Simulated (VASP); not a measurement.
# B3Rh (Fm-3m) in VASP: a series of runs

The runs below take B3Rh through single point, relaxation of cell and atoms, with PBE.

Program: VASP 6.6.1. These are calculated values, not measurements. Logs are shortened: lines on timing, memory, paths and dates and some standing lists are left out, and cuts for length are marked.

## 1. The cell of the first run

Symmetry: Fm-3m, No. 225, cubic system. The conventional cell has a = 5.146 Å, b = 5.146 Å, c = 5.146 Å, α = 90.00°, β = 90.00°, γ = 90.00°. Within 2.9 Å of B (site symmetry -43m) lie 10 B at 2.23 to 2.57 Å and 4 Rh at 2.23 Å. B (site symmetry m-3m) has 8 B at 2.23 Å and 6 Rh at 2.57 Å within 2.9 Å. Rh (site symmetry m-3m) has 14 B at 2.23 to 2.57 Å within 2.9 Å.

The cell was generated, and may not be a known phase.

## 2. Single point, PBE, collinear spin, ferromagnetic start

File INCAR:

```
PREC = Accurate
ENCUT = 500
EDIFF = 1E-6
ISMEAR = 0
SIGMA = 0.1
LREAL = F
LASPH = T
NELM = 200
ALGO = Normal
ISIF = 2
LWAVE = F
LCHARG = T
ISPIN = 2
MAGMOM = 0 0 0 1
LORBIT = 11
LMAXMIX = 4
GGA = PE
LELF = T
LVHAR = T
NBANDS = 24
GGA_COMPAT = F
```

File KPOINTS:

```
regular mesh
0
Gamma
  6 6 6
```

File POSCAR:

```
B3Rh
1.0
    0.0000000000      2.5728481940      2.5728481940
    2.5728481940      0.0000000000      2.5728481940
    2.5728481940      2.5728481940      0.0000000000
B Rh
3 1
Direct
    0.2500000000      0.2500000000      0.2500000000
    0.7500000000      0.7500000000      0.7500000000
    0.5000000000      0.5000000000      0.5000000000
    0.0000000000      0.0000000000      0.0000000000
```

Potentials or basis: VASP PAW PBE potentials, release 64 (B, Rh_pv).

On the command line:

```console
cat potpaw_PBE.64/B/POTCAR potpaw_PBE.64/Rh_pv/POTCAR > POTCAR
mpirun -np 1 vasp_std > vasp.out
```

OUTCAR:

```text
PREC = Accurate
   ENCUT = 500
   EDIFF = 1E-6
   ISMEAR = 0
   LREAL = F
   LASPH = T
   NELM = 200
   ISIF = 2
   ISPIN = 2
   LORBIT = 11
   GGA = PE

 ion  position               nearest neighbor table
   1  0.250  0.250  0.250-   4 2.23   4 2.23   4 2.23   4 2.23
   2  0.750  0.750  0.750-   4 2.23   4 2.23   4 2.23   4 2.23
   3  0.500  0.500  0.500-   4 2.57   4 2.57   4 2.57   4 2.57   4 2.57   4 2.57
   4  0.000  0.000  0.000-   2 2.23   1 2.23   2 2.23   1 2.23   2 2.23   2 2.23   1 2.23   1 2.23
                             3 2.57   3 2.57   3 2.57   3 2.57   3 2.57   3 2.57

  LATTYP: Found a face centered cubic cell.
 ALAT       =     5.1456963880

  Lattice vectors:

 A1 = (   0.0000000000,   2.5728481940,   2.5728481940)
 A2 = (   2.5728481940,   0.0000000000,   2.5728481940)
 A3 = (   2.5728481940,   2.5728481940,   0.0000000000)

Analysis of symmetry for initial positions (statically):
=====================================================================
 Subroutine PRICEL returns:
 Original cell was already a primitive cell.

 Routine SETGRP: Setting up the symmetry group for a
 face centered cubic supercell.

 Subroutine GETGRP returns: Found 48 space group operations
 (whereof 48 operations were pure point group operations)
 out of a pool of 48 trial point group operations.

The static configuration has the point symmetry O_h .

Analysis of symmetry for dynamics (positions and initial velocities):
=====================================================================
 Subroutine PRICEL returns:
 Original cell was already a primitive cell.

 Routine SETGRP: Setting up the symmetry group for a
 face centered cubic supercell.

 Subroutine GETGRP returns: Found 48 space group operations
 (whereof 48 operations were pure point group operations)
 out of a pool of 48 trial point group operations.

The dynamic configuration has the point symmetry O_h .

Analysis of structural, dynamic, and magnetic symmetry:
=====================================================================
 Subroutine PRICEL returns:
 Original cell was already a primitive cell.

 Routine SETGRP: Setting up the symmetry group for a
 face centered cubic supercell.

 Subroutine GETGRP returns: Found 48 space group operations
 (whereof 48 operations were pure point group operations)
 out of a pool of 48 trial point group operations.

The overall configuration has the point symmetry O_h .

 Subroutine INISYM returns: Found 48 space group operations
 (whereof 48 operations are pure point group operations),
 and found     1 'primitive' translations

----------------------------------------------------------------------------------------

                                     Primitive cell

  volume of cell :      34.0622

  direct lattice vectors                    reciprocal lattice vectors
     0.000000000  2.572848194  2.572848194    -0.194337156  0.194337156  0.194337156
     2.572848194  0.000000000  2.572848194     0.194337156 -0.194337156  0.194337156
     2.572848194  2.572848194  0.000000000     0.194337156  0.194337156 -0.194337156

  length of vectors
     3.638556810  3.638556810  3.638556810     0.336601827  0.336601827  0.336601827

  position of ions in fractional coordinates (direct lattice)
     0.250000000  0.250000000  0.250000000
     0.750000000  0.750000000  0.750000000
     0.500000000  0.500000000  0.500000000
     0.000000000  0.000000000  0.000000000

  ion indices of the primitive-cell ions
   primitive index   ion index
                 1           1
                 2           2
                 3           3
                 4           4

----------------------------------------------------------------------------------------

 KPOINTS: regular mesh

Automatic generation of k-mesh.
 Grid dimensions read from file:
 generate k-points for:    6    6    6

 Generating k-lattice:

  Cartesian coordinates                     Fractional coordinates (reciprocal lattice)
    -0.032389526  0.032389526  0.032389526     0.166666667  0.000000000  0.000000000
     0.032389526 -0.032389526  0.032389526     0.000000000  0.166666667  0.000000000
     0.032389526  0.032389526 -0.032389526     0.000000000  0.000000000  0.166666667

  Length of vectors
     0.056100305  0.056100305  0.056100305

  Shift w.r.t. Gamma in fractional coordinates (k-lattice)
     0.000000000  0.000000000  0.000000000

 Subroutine IBZKPT returns following result:
 ===========================================

 Found     16 irreducible k-points:

 Following reciprocal coordinates:
            Coordinates               Weight
  0.000000  0.000000  0.000000      1.000000
  0.166667  0.000000  0.000000      8.000000
  0.333333  0.000000  0.000000      8.000000
  0.500000  0.000000  0.000000      4.000000
  0.166667  0.166667  0.000000      6.000000
  0.333333  0.166667  0.000000     24.000000
[... 8 lines left out ...]
 -0.333333  0.333333  0.166667     24.000000
 -0.333333  0.500000  0.166667     12.000000
   k-points           NKPTS =     16   k-points in BZ     NKDIM =     16   number of bands    NBANDS=     24
   number of dos      NEDOS =    301   number of ions     NIONS =      4
   total plane-waves  NPLWV =  21952
   dimension x,y,z NGX =    28 NGY =   28 NGZ =   28
   dimension x,y,z NGXF=    56 NGYF=   56 NGZF=   56
   ions per type =               3   1
   NGX,Y,Z   is equivalent  to a cutoff of  12.79, 12.79, 12.79 a.u.
   NGXF,Y,Z  is equivalent  to a cutoff of  25.59, 25.59, 25.59 a.u.
 SYSTEM =  unknown system
   PREC   = accura    normal or accurate (medium, high low for compatibility)
   ISTART =      0    job   : 0-new  1-cont  2-samecut
   ICHARG =      2    charge: 1-file 2-atom 10-const
   ISPIN  =      2    spin polarized calculation?
   LNONCOLLINEAR =      F non collinear calculations
   LSORBIT =      F    spin-orbit coupling
   LASPH  =      T    aspherical Exc in radial PAW
   ENCUT  =  500.0 eV  36.75 Ry    6.06 a.u.   6.63  6.63  6.63*2*pi/ulx,y,z
   NELM   =    200;   NELMIN=  2; NELMDL= -5     # of ELM steps
   EDIFF  = 0.1E-05   stopping-criterion for ELM
   LREAL  =      F    real-space projection
[... 7 lines left out ...]
   TEBEG  =    0.0;   TEEND  =   0.0 temperature during run
   PSTRESS=    0.0 pullay stress
   NELECT =      24.0000    total number of electrons
   NUPDOWN=      -1.0000    fix difference up-down
   EMIN   =  10.00;   EMAX   =-10.00  energy-range for DOS
   EFERMI =   0.00;   METHOD = LEGACY
   ISMEAR =     0;   SIGMA  =   0.10  broadening in eV -4-tet -1-fermi 0-gaus
   EFERMI_NEDOS =   21; number of points for ismear=-14 and -15
   IALGO  =     38    algorithm
   IMIX   =      4    mixing-type and parameters
     AMIX     =   0.40;   BMIX     =  1.00
     AMIX_MAG =   1.60;   BMIX_MAG =  1.00
  volume/ion in A,a.u.               =       8.52        57.47
  Fermi-wavevector in a.u.,A,eV,Ry     =   1.456759  2.752876 28.873565  2.122147
  Thomas-Fermi vector in A             =   2.573640
   LORBIT       =     11    0 simple, 1 ext, 2 COOP (PROOUT), +10 PAW based schemes
   GGA     = PE    functional components
   LHFCALC =     F    Hartree Fock is set to
   AEXX    =    0.0000 exact exchange contribution
   IVDW    =     0    specifies the selected vdW correction
   LEPSILON=     F    determine dielectric tensor
   LRPA    =     F    only Hartree local field effects (RPA)
 spin polarized calculation
 Gauss-broadening in eV      SIGMA  =   0.10
  energy-cutoff  :      500.00
  volume of cell :       34.06
 maximum number of plane-waves:       893
 NGX is ok and might be reduce to    28

 number of electron      23.9999998 magnetization       0.0005030

 number of electron      23.9999998 magnetization      -0.0004414

 Free energy of the ion-electron system (eV)
  ---------------------------------------------------
  ext. energy  EPLUGINS =         0.00000000
  ---------------------------------------------------
  free energy    TOTEN  =       -22.75105736 eV

  energy without entropy =      -22.74408700  energy(sigma->0) =      -22.74757218

 E-fermi :  10.2272     XC(G=0): -13.0951

 val. band max:       10.0268904068   @ k =   0.3333   0.1667   0.0000
 cond. band min:      10.2595067803   @ k =   0.1667   0.0000   0.0000
 fundamental gap:      0.2326163735
 Fermi energy:        10.2271803014

 spin component 1

 k-point     1 :       0.0000    0.0000    0.0000
  band No.  band energies     occupation
      1     -37.0432      1.00000
      2     -37.0432      1.00000
      3     -37.0432      1.00000
      4      -4.3567      1.00000
      5       3.6363      1.00000
      6       3.6363      1.00000
[... 16 lines left out ...]
     23      28.4249      0.00000
     24      29.1181      0.00000
[... 381 lines left out ...]
      1     -37.0715      1.00000
      2     -37.0622      1.00000
      3     -37.0576      1.00000
      4       0.0329      1.00000
      5       0.7785      1.00000
      6       1.3820      1.00000
[... 16 lines left out ...]
     23      27.5263      0.00000
     24      27.8407      0.00000
 Fermi energy:        10.2271803014

 spin component 2

 k-point     1 :       0.0000    0.0000    0.0000
  band No.  band energies     occupation
      1     -37.0429      1.00000
      2     -37.0429      1.00000
      3     -37.0429      1.00000
      4      -4.3569      1.00000
      5       3.6362      1.00000
      6       3.6362      1.00000
[... 16 lines left out ...]
     23      28.4246      0.00000
     24      29.1180      0.00000
[... 382 lines left out ...]
      2     -37.0620      1.00000
      3     -37.0574      1.00000
      4       0.0328      1.00000
      5       0.7782      1.00000
      6       1.3817      1.00000
[... 16 lines left out ...]
     23      27.5262      0.00000
     24      27.8404      0.00000

------------------------ aborting loop because EDIFF is reached ----------------------------------------

  FORCE on cell =-STRESS in cart. coord.  units (eV):
  Direction    XX          YY          ZZ          XY          YZ          ZX
  --------------------------------------------------------------------------------------
  -------------------------------------------------------------------------------------
  Total        0.0041457      0.0041457      0.0041457      0.0000000      0.0000000      0.0000000
  in kB        0.1949985      0.1949985      0.1949985      0.0000000      0.0000000      0.0000000
  external PRESSURE =       0.1949985 kB  Pullay stress =       0.0000000 kB

 VOLUME and BASIS-vectors are now :
 -----------------------------------------------------------------------------
  energy-cutoff  :      500.00
  volume of cell :       34.06
      direct lattice vectors                 reciprocal lattice vectors
     0.000000000  2.572848194  2.572848194    -0.194337156  0.194337156  0.194337156
     2.572848194  0.000000000  2.572848194     0.194337156 -0.194337156  0.194337156
     2.572848194  2.572848194  0.000000000     0.194337156  0.194337156 -0.194337156

 POSITION                                       TOTAL-FORCE (eV/Angst)
 -----------------------------------------------------------------------------------
      1.28642      1.28642      1.28642        -0.000000     -0.000000     -0.000000
      3.85927      3.85927      3.85927         0.000000      0.000000      0.000000
      2.57285      2.57285      2.57285         0.000000     -0.000000      0.000000
      0.00000      0.00000      0.00000         0.000000     -0.000000      0.000000
 -----------------------------------------------------------------------------------
    total drift:                               -0.000000     -0.000000      0.000000

  FREE ENERGIE OF THE ION-ELECTRON SYSTEM (eV)
  ---------------------------------------------------
  free  energy   TOTEN  =       -22.7510573609 eV

  energy  without entropy=      -22.7440870004  energy(sigma->0) =      -22.74757218

 total charge

# of ion       s       p       d       tot
------------------------------------------
    1        0.673   0.959   0.000   1.632
    2        0.673   0.959   0.000   1.632
    3        0.651   0.863   0.000   1.515
    4        0.430   6.415   7.330  14.174
--------------------------------------------------
tot          2.428   9.195   7.330  18.953

 magnetization (x)

# of ion       s       p       d       tot
------------------------------------------
    1       -0.000  -0.000   0.000  -0.000
    2       -0.000  -0.000   0.000  -0.000
    3        0.000   0.000   0.000   0.000
    4        0.000  -0.000   0.000   0.000
--------------------------------------------------
tot         -0.000  -0.000   0.000  -0.000
```

Run time: 21 s. Hardware: 1 thread of Intel Xeon (Emerald Rapids), shared host; peak memory 0.18 GiB.

What came out:

| Property | Result |
| --- | --- |
| Free energy | -22.7511 eV |
| Pressure | 0.0 GPa |
| Band gap on the k mesh | zero (filled and empty bands overlap) |
| Net moment | 0.00 μB per cell |
| Valence electrons inside the program's atomic spheres | B 1.63, 1.51 (each value once); Rh 14.17 |

## 3. Single point, PBE

This run uses another cell than the first one, of 8.87 Å³/atom.

File INCAR:

```
  ALGO = Normal
  EDIFF = 1E-6
  ENCUT = 500
  GGA = PE
  GGA_COMPAT = False
  ISIF = 2
  ISMEAR = 0
  LASPH = True
  LCHARG = False
  LREAL = False
  LWAVE = False
  NBANDS = 20
  NELM = 120
  PREC = Accurate
  SIGMA = 0.1
```

File KPOINTS:

```
k-points
0
Gamma
  6 6 6
```

File POSCAR:

```
B3Rh
1.0
    0.0000000000      2.6079864300      2.6079864300
    2.6079864300      0.0000000000      2.6079864300
    2.6079864300      2.6079864300      0.0000000000
B Rh
3 1
Direct
    0.2500000000      0.2500000000      0.2500000000
    0.7500000000      0.7500000000      0.7500000000
    0.5000000000      0.5000000000      0.5000000000
    0.0000000000      0.0000000000      0.0000000000
```

Potentials or basis: VASP PAW PBE potentials, release 64 (B, Rh_pv).

On the command line:

```console
cat potpaw_PBE.64/B/POTCAR potpaw_PBE.64/Rh_pv/POTCAR > POTCAR
mpirun -np 1 vasp_std > vasp.out
```

Wall time 18 s (1 thread of Intel Xeon 8481C, shared host); peak memory 0.16 GiB.

The run converged. Its results:

```
Free energy            : -22.7118 eV
Pressure               : -8.8 GPa
Band gap on the k mesh : zero (bands 12 and 13 overlap by 1.61 eV)
```

Levels at points of the mesh, in eV from the Fermi level:
```csv
k point,band 10,band 11,band 12,band 13,band 14,band 15
"(0.00, 0.00, 0.00)",-0.93,-0.93,-0.93,-0.89,2.59,4.52
"(0.50, 0.00, 0.00)",-3.08,-1.57,-0.50,-0.50,2.23,2.23
"(0.50, 0.50, 0.00)",-3.31,-2.59,-1.99,1.08,2.97,5.70
```

Caveat: the cell stands under tension.

(Part 1 of 2 ends here.)

The gap in the log of VASP goes by the Fermi energy; the results here count the filled bands.